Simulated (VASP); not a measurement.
Crystal: FeO.

```
Fe O
1.0
     1.51882    0.87689    2.51958
    -1.51882    0.87689    2.51958
     0.00000   -1.75378    2.51958
Fe O
1 1
Direct
  0.00000 0.00000 0.00000
  0.50000 0.50000 0.50000
```

Base run:

```yaml
Program: VASP 6.6.1
Functional: PBEsol
Potentials_or_basis: VASP PAW PBE potentials, release 64 (Fe, O)
Cutoff: 600 eV
k_mesh: 8 × 8 × 8
Occupations: methfessel-paxton, width 0.1 eV
Spin: collinear spin, ferromagnetic start
Starting_moments: "[2.17, 0.0] μB"
Fixed_moment: 2.1 μB
```

Its results: pressure -27.5 GPa; site moments Fe +2.08; O -0.01 μB.

**Question.** The run is repeated on the same cell with these changes: fixed moment from 2.1 μB to 0.7 μB; moments at the start from [2.17, 0.0] to [0.72, -0.01]. What comes out?

**Answer.** Pressure -31.7 GPa; site moments Fe +0.69; O +0.02 μB.

Caveats: the cell stands under tension; the PAW data sets were made with another functional, which shifts forces and pressure a little; the total moment is fixed, so each spin has its own Fermi level and the state may be an excited one; a cell with one magnetic atom can't hold antiferromagnetic order, which such compounds often take.

Of two timed runs behind this (PBEsol single point; inputs of 2 atoms), the shorter needed 76 s of wall time and the longer 2.3 min, on one MPI rank of Intel Xeon Platinum 8275CL (Skylake/Cascade Lake). Launch command: `mpirun -np 1 vasp_std > vasp.out`. The hosts were shared with other jobs, which can slow a run.
